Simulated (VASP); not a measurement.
# Ge2SbO3 (P4/mmm) in VASP: further runs

Runs on Ge2SbO3. Level: PBE. Tasks: single point, relaxation of cell and atoms.

Everything below comes from runs of VASP 6.6.1. Logs are shortened: lines on timing, memory, paths and dates and some standing lists are left out, and cuts for length are marked.

## 1. The cell of the first run

The structure is tetragonal, space group P4/mmm (No. 123). Conventional cell: a = 4.180 Å, b = 4.180 Å, c = 5.494 Å, α = 90.00°, β = 90.00°, γ = 90.00°. Within 2.8 Å of Ge (site symmetry 4/mmm) lie 4 O at 2.09 Å and 2 Sb at 2.75 Å. Ge (site symmetry 4/mmm) has 6 O at 2.09 to 2.75 Å within 2.8 Å. Within 3.6 Å of Sb (site symmetry 4/mmm) lie 2 Ge at 2.75 Å and 12 O at 2.96 to 3.45 Å. O (site symmetry 4/mmm) has 2 Ge at 2.75 Å and 4 Sb at 2.96 Å and 8 O at 3.45 Å within 3.6 Å. O (site symmetry mmm) has 4 Ge at 2.09 Å within 2.8 Å.

The cell was generated, and may not be a known phase.

## 2. Single point, PBE

The input, INCAR:

```
SYSTEM = Ge2SbO3
ALGO = Normal ; EDIFF = 1E-6
ENCUT = 520 ; GGA = PE
ISIF = 2 ; ISMEAR = 0
LASPH = .True. ; LCHARG = .True.
LELF = .True. ; LREAL = .False.
LVHAR = .True. ; LWAVE = .False.
NBANDS = 34 ; NELM = 80
PREC = Accurate ; SIGMA = 0.1
```

The input, KPOINTS:

```
k-points
0
Gamma
  4 4 4
  0 0 0
```

The input, POSCAR:

```
Ge2SbO3
1.0
    4.1797304327      0.0000000000      0.0000000000
    0.0000000000      4.1797304327      0.0000000000
    0.0000000000      0.0000000000      5.4944603663
Ge Sb O
2 1 3
Direct
    0.0000000000      0.0000000000      0.5000000000
    0.5000000000      0.5000000000      0.5000000000
    0.0000000000      0.0000000000      0.0000000000
    0.5000000000      0.5000000000      0.0000000000
    0.0000000000      0.5000000000      0.5000000000
    0.5000000000      0.0000000000      0.5000000000
```

Potentials or basis: VASP PAW PBE potentials, release 64 (Ge_d, Sb, O).

Launch:

```
$ cat potpaw_PBE.64/Ge_d/POTCAR potpaw_PBE.64/Sb/POTCAR potpaw_PBE.64/O/POTCAR > POTCAR
$ mpirun -np 1 vasp_std > vasp.out
```

OUTCAR:

```text
SYSTEM = Ge2SbO3
   EDIFF = 1E-6
   ENCUT = 520
   GGA = PE
   ISIF = 2
   ISMEAR = 0
   LASPH = .True.
   LREAL = .False.
   NELM = 80
   PREC = Accurate

 ion  position               nearest neighbor table
   1  0.000  0.000  0.500-   5 2.09   6 2.09   5 2.09   6 2.09   3 2.75   3 2.75
   2  0.500  0.500  0.500-   5 2.09   6 2.09   6 2.09   5 2.09
   3  0.000  0.000  0.000-   1 2.75   1 2.75
   4  0.500  0.500  0.000-
   5  0.000  0.500  0.500-   1 2.09   2 2.09   1 2.09   2 2.09
   6  0.500  0.000  0.500-   1 2.09   2 2.09   2 2.09   1 2.09

  LATTYP: Found a simple tetragonal cell.
 ALAT       =     4.1797304327
 C/A-ratio  =     1.3145489774

  Lattice vectors:

 A1 = (   4.1797304327,   0.0000000000,   0.0000000000)
 A2 = (   0.0000000000,   4.1797304327,   0.0000000000)
 A3 = (   0.0000000000,   0.0000000000,   5.4944603663)

Analysis of symmetry for initial positions (statically):
=====================================================================
 Subroutine PRICEL returns:
 Original cell was already a primitive cell.

 Routine SETGRP: Setting up the symmetry group for a
 simple tetragonal supercell.

 Subroutine GETGRP returns: Found 16 space group operations
 (whereof 16 operations were pure point group operations)
 out of a pool of 16 trial point group operations.

The static configuration has the point symmetry D_4h.

Analysis of symmetry for dynamics (positions and initial velocities):
=====================================================================
 Subroutine PRICEL returns:
 Original cell was already a primitive cell.

 Routine SETGRP: Setting up the symmetry group for a
 simple tetragonal supercell.

 Subroutine GETGRP returns: Found 16 space group operations
 (whereof 16 operations were pure point group operations)
 out of a pool of 16 trial point group operations.

The dynamic configuration has the point symmetry D_4h.

 Subroutine INISYM returns: Found 16 space group operations
 (whereof 16 operations are pure point group operations),
 and found     1 'primitive' translations

----------------------------------------------------------------------------------------

                                     Primitive cell

  volume of cell :      95.9890

  direct lattice vectors                    reciprocal lattice vectors
     4.179730433  0.000000000  0.000000000     0.239249879  0.000000000  0.000000000
     0.000000000  4.179730433  0.000000000     0.000000000  0.239249879  0.000000000
[... 90 lines left out ...]
   IBRION =     -1    ionic relax: 0-MD 1-quasi-New 2-CG
   NFREE  =      0    steps in history (QN), initial steepest desc. (CG)
   ISIF   =      2    stress and relaxation
   ISYM   =      2    0-nonsym 1-usesym 2-fastsym
   POTIM  = 0.5000    time-step for ionic-motion
   TEBEG  =    0.0;   TEEND  =   0.0 temperature during run
   PSTRESS=    0.0 pullay stress
   NELECT =      51.0000    total number of electrons
   NUPDOWN=      -1.0000    fix difference up-down
   EMIN   =  10.00;   EMAX   =-10.00  energy-range for DOS
   EFERMI =   0.00;   METHOD = LEGACY
   ISMEAR =     0;   SIGMA  =   0.10  broadening in eV -4-tet -1-fermi 0-gaus
   EFERMI_NEDOS =   21; number of points for ismear=-14 and -15
   IALGO  =     38    algorithm
   IMIX   =      4    mixing-type and parameters
     AMIX     =   0.40;   BMIX     =  1.00
     AMIX_MAG =   1.60;   BMIX_MAG =  1.00
  volume/ion in A,a.u.               =      16.00       107.96
  Fermi-wavevector in a.u.,A,eV,Ry     =   1.325941  2.505666 23.920686  1.758121
  Thomas-Fermi vector in A             =   2.455365
   LORBIT       =      0    0 simple, 1 ext, 2 COOP (PROOUT), +10 PAW based schemes
   GGA     = PE    functional components
   LHFCALC =     F    Hartree Fock is set to
   AEXX    =    0.0000 exact exchange contribution
   IVDW    =     0    specifies the selected vdW correction
   LEPSILON=     F    determine dielectric tensor
   LRPA    =     F    only Hartree local field effects (RPA)
 non-spin polarized calculation
 Gauss-broadening in eV      SIGMA  =   0.10
  energy-cutoff  :      520.00
  volume of cell :       95.99
 maximum number of plane-waves:      2604
 NGX is ok and might be reduce to    32

 number of electron      51.0000057 magnetization

 Free energy of the ion-electron system (eV)
  ---------------------------------------------------
  ext. energy  EPLUGINS =         0.00000000
  ---------------------------------------------------
  free energy    TOTEN  =       -29.91482953 eV

  energy without entropy =      -29.89777803  energy(sigma->0) =      -29.90630378

 E-fermi :   5.4888     XC(G=0): -10.3530

 val. band max:        5.3768310065   @ k =   0.5000   0.2500   0.0000
 cond. band min:       5.5283864682   @ k =   0.5000   0.2500   0.2500
 fundamental gap:      0.1515554618
 Fermi energy:         5.4887881719

 k-point     1 :       0.0000    0.0000    0.0000
  band No.  band energies     occupation
      1     -19.9565      2.00000
      2     -19.8111      2.00000
      3     -19.7887      2.00000
      4     -19.7130      2.00000
      5     -19.7130      2.00000
      6     -19.6773      2.00000
[... 655 lines left out ...]
     33      11.7137      0.00000
     34      11.7137      0.00000

------------------------ aborting loop because EDIFF is reached ----------------------------------------

  FORCE on cell =-STRESS in cart. coord.  units (eV):
  Direction    XX          YY          ZZ          XY          YZ          ZX
  --------------------------------------------------------------------------------------
  -------------------------------------------------------------------------------------
  Total        0.0904501      0.0904501     -0.0286128      0.0000000      0.0000000     -0.0000000
  in kB        1.5097258      1.5097258     -0.4775832      0.0000000      0.0000000     -0.0000000
  external PRESSURE =       0.8472895 kB  Pullay stress =       0.0000000 kB

 VOLUME and BASIS-vectors are now :
 -----------------------------------------------------------------------------
  energy-cutoff  :      520.00
  volume of cell :       95.99
      direct lattice vectors                 reciprocal lattice vectors
     4.179730433  0.000000000  0.000000000     0.239249879  0.000000000  0.000000000
     0.000000000  4.179730433  0.000000000     0.000000000  0.239249879  0.000000000
     0.000000000  0.000000000  5.494460366     0.000000000  0.000000000  0.182001495

 POSITION                                       TOTAL-FORCE (eV/Angst)
 -----------------------------------------------------------------------------------
      0.00000      0.00000      2.74723         0.000000      0.000000      0.000000
      2.08987      2.08987      2.74723         0.000000      0.000000      0.000000
      0.00000      0.00000      0.00000         0.000000      0.000000      0.000000
      2.08987      2.08987      0.00000         0.000000      0.000000      0.000000
      0.00000      2.08987      2.74723         0.000000      0.000000      0.000000
      2.08987      0.00000      2.74723         0.000000      0.000000      0.000000
 -----------------------------------------------------------------------------------
    total drift:                                0.000000     -0.000000     -0.000000

  FREE ENERGIE OF THE ION-ELECTRON SYSTEM (eV)
  ---------------------------------------------------
  free  energy   TOTEN  =       -29.9148295297 eV

  energy  without entropy=      -29.8977780301  energy(sigma->0) =      -29.90630378
```

It took 34 s on 1 thread of AMD EPYC 9R45 (Zen 5), shared host; peak memory 0.19 GiB.

What came out:

- Free energy: -29.9148 eV
- Pressure: 0.1 GPa
- Band gap on the k mesh: zero (an odd number of electrons rules out a gap without spin polarisation)

Stress tensor (GPa, compression positive):
```
 0.15  0.00  0.00
 0.00  0.15  0.00
 0.00  0.00 -0.05
```

Caveat: the k points lie up to 0.38 Å⁻¹ apart, too coarse for converged energies and pressures of a metal; spin-orbit coupling is left out, which moves the levels of the heavy elements; an odd number of electrons without spin polarisation forces a metal; a magnetic or distorted state may lie lower.

## 3. Single point, PBE

This run uses another cell than the first one, of 17.79 Å³/atom.

The input, INCAR:

```
  PREC = Accurate
  ENCUT = 520
  EDIFF = 1E-7
  ISMEAR = 0
  SIGMA = 0.1
  LREAL = False
  LASPH = True
  NELM = 60
  ALGO = Normal
  ISIF = 2
  LWAVE = False
  LCHARG = True
  GGA = PE
  LELF = True
  LVHAR = True
  NBANDS = 34
```

The input, KPOINTS:

```
Automatic mesh
0
Gamma
  4 4 4
```

POSCAR: that of step 2 with these lines changed.

```diff
@@ -2,5 +2,5 @@
 1.0
-    4.1797304327      0.0000000000      0.0000000000
-    0.0000000000      4.1797304327      0.0000000000
-    0.0000000000      0.0000000000      5.4944603663
+    5.0911822100      0.0000000000      0.0000000000
+    0.0000000000      5.0911822100      0.0000000000
+    0.0000000000      0.0000000000      4.1177263800
 Ge Sb O
```

Potentials or basis: VASP PAW PBE potentials, release 64 (Ge_d, Sb, O).

Launch:

```
$ cat potpaw_PBE.64/Ge_d/POTCAR potpaw_PBE.64/Sb/POTCAR potpaw_PBE.64/O/POTCAR > POTCAR
$ mpirun -np 1 vasp_std > vasp.out
```

Wall time 35 s (1 thread of AMD EPYC 9R45 (Zen 5), shared host); peak memory 0.22 GiB.

It converged, with:

| Property | Result |
| --- | --- |
| Free energy | -22.6455 eV |
| Pressure | 7.3 GPa |
| Band gap on the k mesh | zero (an odd number of electrons rules out a gap without spin polarisation) |

Stress tensor (GPa, compression positive):
```
-17.61   0.00   0.00
  0.00 -17.61   0.00
  0.00   0.00  57.07
```

Levels at points of the mesh, in eV from the Fermi level:
```tsv
k point	band 21	band 22	band 23	band 24	band 25	band 26	band 27	band 28	band 29	band 30
(0.00, 0.00, 0.00)	-2.82	-1.43	-1.11	-0.84	-0.80	-0.80	0.51	0.51	6.09	6.09
(0.50, 0.00, 0.00)	-2.40	-1.82	-1.20	-1.05	-0.75	-0.45	-0.08	0.39	4.19	4.98
(0.50, 0.50, 0.00)	-1.96	-1.62	-1.31	-1.31	-1.04	-1.04	0.34	0.43	3.98	3.98
(0.00, 0.00, 0.50)	-1.68	-1.68	-1.49	-1.42	0.01	0.01	1.29	3.56	3.56	5.55
(0.50, 0.00, 0.50)	-1.82	-1.67	-1.26	-0.56	-0.54	0.83	1.01	2.01	3.07	3.37
(0.50, 0.50, 0.50)	-1.59	-1.34	-0.61	-0.61	0.23	0.23	0.96	0.96	2.62	3.63
```

Caveat: the k points lie up to 0.38 Å⁻¹ apart, too coarse for converged energies and pressures of a metal; spin-orbit coupling is left out, which moves the levels of the heavy elements; an odd number of electrons without spin polarisation forces a metal; a magnetic or distorted state may lie lower.

## 4. Relaxation of cell and atoms, PBE

This run uses another cell than the first one, of 17.79 Å³/atom.

The input, INCAR:

```
SYSTEM = Ge2SbO3
PREC = Accurate ; ENCUT = 600
EDIFF = 1E-7 ; ISMEAR = 0
SIGMA = 0.1 ; LREAL = .FALSE.
LASPH = .TRUE. ; NELM = 100
ALGO = Normal ; ISIF = 3
LWAVE = .FALSE. ; LCHARG = .FALSE.
GGA = PE ; IBRION = 2
NSW = 90 ; EDIFFG = -0.04
```

The input, KPOINTS:

```
regular mesh
0
G
  4 4 4
  0 0 0
```

POSCAR is that of step 3.

Launch:

```
$ cat potpaw_PBE.64/Ge_d/POTCAR potpaw_PBE.64/Sb/POTCAR potpaw_PBE.64/O/POTCAR > POTCAR
$ mpirun -np 1 vasp_std > vasp.out
```

It took 5.1 min on 1 thread of AMD EPYC 9R45 (Zen 5), shared host; peak memory 0.27 GiB.

Results (log left out):

* Free energy: -29.8293 eV
* Relaxed volume: 15.76 Å³/atom
* Relaxed cell: a = 4.190 Å, b = 4.190 Å, c = 5.387 Å, α = 90.00°, β = 90.00°, γ = 90.00°
* Space group after relaxing (to 0.1 Å): P4/mmm (No. 123)
* Energy gained by relaxing: 1196.7 meV/atom
* Ionic steps: 9
* Pressure after relaxing: -0.3 GPa
* Band gap on the k mesh: zero (an odd number of electrons rules out a gap without spin polarisation)

Stress tensor (GPa, compression positive):
```
-0.39  0.00  0.00
 0.00 -0.39  0.00
 0.00  0.00 -0.14
```

The path:
```tsv
step	energy change (eV)	largest force (eV/Å)	pressure (GPa)	volume (Å³)
1	0.0000	0.0000	7.23	106.73
2	-5.7928	0.0000	-12.84	114.21
3	-6.0173	0.0000	-13.48	114.52
4	-6.1587	0.0000	-13.70	114.68
5	-6.1011	0.0000	-13.67	114.62
6	-6.7205	0.0000	8.21	90.32
7	-7.0663	0.0000	-2.79	98.14
8	-7.1793	0.0000	-0.55	94.91
9	-7.1805	0.0000	-0.31	94.58
```

Final structure:
```cif
data_structure
_symmetry_space_group_name_H-M 'P 1'
_symmetry_Int_Tables_number 1
_cell_length_a 4.1901
_cell_length_b 4.1901
_cell_length_c 5.3867
_cell_angle_alpha 90.000
_cell_angle_beta 90.000
_cell_angle_gamma 90.000
_cell_volume 94.58
loop_
_atom_site_label
_atom_site_type_symbol
_atom_site_fract_x
_atom_site_fract_y
_atom_site_fract_z
_atom_site_occupancy
Ge1 Ge 0.00000 0.00000 0.50000 1
Ge2 Ge 0.50000 0.50000 0.50000 1
Sb1 Sb 0.00000 0.00000 0.00000 1
O1 O 0.50000 0.50000 0.00000 1
O2 O 0.00000 0.50000 0.50000 1
O3 O 0.50000 0.00000 0.50000 1
```

Levels at points of the mesh, in eV from the Fermi level:
```tsv
k point	band 22	band 23	band 24	band 25	band 26	band 27	band 28	band 29	band 30
(0.00, 0.00, 0.00)	-3.41	-2.64	-2.64	-2.34	-1.48	1.80	1.80	4.80	5.88
(0.50, 0.00, 0.00)	-2.10	-2.00	-1.91	-1.33	-0.45	-0.26	0.74	3.93	4.60
(0.50, 0.50, 0.00)	-3.90	-3.90	-3.15	0.83	0.83	1.36	1.39	2.81	2.81
(0.00, 0.00, 0.50)	-3.45	-2.78	-2.78	-1.37	1.58	1.58	1.97	2.92	3.30
(0.50, 0.00, 0.50)	-2.30	-2.16	-1.88	-0.44	0.33	0.49	2.57	2.72	2.77
(0.50, 0.50, 0.50)	-2.72	-2.22	-1.41	1.12	1.40	1.40	1.58	1.58	2.03
```

Caveat: the k points lie up to 0.37 Å⁻¹ apart in the final cell, too coarse for converged energies and pressures of a metal; a cell axis changed by over 15 % at a fixed basis, so the end point is rough; spin-orbit coupling is left out, which moves the levels of the heavy elements; an odd number of electrons without spin polarisation forces a metal; a magnetic or distorted state may lie lower.

## 5. Single point, PBE

This run uses another cell than the first one, of 15.91 Å³/atom.

The input, INCAR:

```
SYSTEM = Ge2SbO3
PREC = Accurate
ENCUT = 520
EDIFF = 1E-7
ISMEAR = 0
SIGMA = 0.1
LREAL = .False.
LASPH = .True.
NELM = 80
ALGO = Normal
ISIF = 2
LWAVE = .False.
LCHARG = .True.
GGA = PE
LELF = .True.
LVHAR = .True.
NBANDS = 34
```

The input, KPOINTS:

```
regular mesh
0
Gamma
  10 10 8
  0 0 0
```

POSCAR: that of step 4 with these lines changed.

```diff
@@ -2,5 +2,5 @@
 1.0
-    5.0911822100      0.0000000000      0.0000000000
-    0.0000000000      5.0911822100      0.0000000000
-    0.0000000000      0.0000000000      4.1177263800
+    4.1827312176      0.0000000000      0.0000000000
+    0.0000000000      4.1827312176      0.0000000000
+    0.0000000000      0.0000000000      5.4551490544
 Ge Sb O
```

Launch:

```
$ cat potpaw_PBE.64/Ge_d/POTCAR potpaw_PBE.64/Sb/POTCAR potpaw_PBE.64/O/POTCAR > POTCAR
$ mpirun -np 1 vasp_std > vasp.out
```

Run time: 2.8 min. Hardware: 1 thread of AMD EPYC 9R45 (Zen 5), shared host; peak memory 0.38 GiB.

Results (log left out):

| Property | Result |
| --- | --- |
| Free energy | -29.8838 eV |
| Pressure | 0.0 GPa |
| Band gap on the k mesh | zero (an odd number of electrons rules out a gap without spin polarisation) |

Stress tensor (GPa, compression positive):
```
 0.14  0.00  0.00
 0.00  0.14  0.00
 0.00  0.00 -0.18
```

Levels at points of the mesh, in eV from the Fermi level:
| k point | band 22 | band 23 | band 24 | band 25 | band 26 | band 27 | band 28 | band 29 | band 30 | band 31 |
| --- | --- | --- | --- | --- | --- | --- | --- | --- | --- | --- |
| (0.00, 0.00, 0.00) | -3.40 | -2.56 | -2.56 | -2.21 | -1.47 | 1.90 | 1.90 | 4.70 | 5.94 | 6.47 |
| (0.50, 0.00, 0.00) | -2.02 | -1.97 | -1.81 | -1.26 | -0.39 | -0.29 | 0.82 | 3.82 | 4.66 | 4.72 |
| (0.50, 0.50, 0.00) | -3.82 | -3.82 | -3.01 | 0.91 | 0.91 | 1.37 | 1.42 | 2.81 | 2.81 | 3.13 |
| (0.00, 0.00, 0.50) | -3.44 | -2.69 | -2.69 | -1.37 | 1.69 | 1.69 | 1.80 | 2.84 | 3.26 | 6.49 |
| (0.50, 0.00, 0.50) | -2.28 | -2.07 | -1.78 | -0.43 | 0.33 | 0.59 | 2.56 | 2.56 | 2.62 | 3.66 |
| (0.50, 0.50, 0.50) | -2.73 | -2.13 | -1.40 | 1.10 | 1.43 | 1.43 | 1.66 | 1.66 | 1.83 | 2.05 |

Caveat: spin-orbit coupling is left out, which moves the levels of the heavy elements; an odd number of electrons without spin polarisation forces a metal; a magnetic or distorted state may lie lower.

## 6. Overview

```csv
task,cell,k mesh,cutoff (eV),gap on the mesh (eV),pressure (GPa)
single point,"a = 4.180, b = 4.180, c = 5.494 Å, 6 atoms",4 × 4 × 4,520,none,0.1
single point,"a = 5.091, b = 5.091, c = 4.118 Å, 6 atoms",4 × 4 × 4,520,none,7.3
relaxation of cell and atoms,"relaxed from a = 5.091, b = 5.091, c = 4.118 Å, 6 atoms",4 × 4 × 4,600,none,-0.3
single point,"a = 4.183, b = 4.183, c = 5.455 Å, 6 atoms",10 × 10 × 8,520,none,0.0
```

Alike in all rows: level PBE; potentials or basis VASP PAW PBE potentials, release 64 (Ge_d, Sb, O); no spin polarisation; smearing gaussian 0.1 eV.

Caveats: some runs use coarse meshes; spin-orbit coupling is left out, which moves the levels of the heavy elements; an odd number of electrons without spin polarisation forces a metal; a magnetic or distorted state may lie lower; a cell axis changed by over 15 % at a fixed basis, so the end point is rough (at least some runs).

Total energies depend on the potentials used, so only differences within one code and one set of settings carry meaning.

The gap in the log of VASP goes by the Fermi energy; the results here count the filled bands.